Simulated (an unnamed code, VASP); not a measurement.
Li2Se in VASP and in the unnamed code

```xyz
3
Lattice="0.0000 2.9935 2.9935 2.9935 0.0000 2.9935 2.9935 2.9935 0.0000" Properties=species:S:1:pos:R:3 pbc="T T T"
Se    0.0000    0.0000    0.0000
Li    1.4968    1.4968    1.4968
Li    4.4903    4.4903    4.4903
```

Alike in both runs: task single point; functional PBE; k mesh 8 × 8 × 8; non-collinear spin, spin-orbit coupling.

|  | VASP | unnamed code |
| --- | --- | --- |
| version | VASP 6.6.1 | unnamed code |
| potentials or method | VASP PAW PBE potentials, release 64 (Se, Li_sv) | plane waves, PAW |
| plane-wave cutoff (eV) | 750 | 420 |
| occupations | gaussian, width 0.01 eV | fixed |
| valence electrons in the cell | 12 | 22 |

|  | VASP | unnamed code | unnamed code less VASP |
| --- | --- | --- | --- |
| pressure (GPa) | 0.3 | 0.3 | +0.05 |

VASP's potentials hold 12 valence electrons a cell and the unnamed code's 22, so a difference there can come from the potentials and not from the codes.

Time and hardware:

|  | VASP | unnamed code |
| --- | --- | --- |
| wall time | not given | 9.7 s |
| run on | 1 core | 2 threads |
| processor | AMD EPYC 9R45 (Zen 5) | Arm Neoverse N1 |
| launch command | `mpirun -np 1 vasp_ncl > vasp.out` | `dft run input.yaml --threads 2 --pin off --max-ram 2211MiB --backend cpu --events-out ev --progress --plain --runs-dir out` |

Each time is that of a single run on a host shared with other jobs, which can slow it. A time includes anything else that the run computed. The unnamed code was a development build. These times show the scale of the cost.
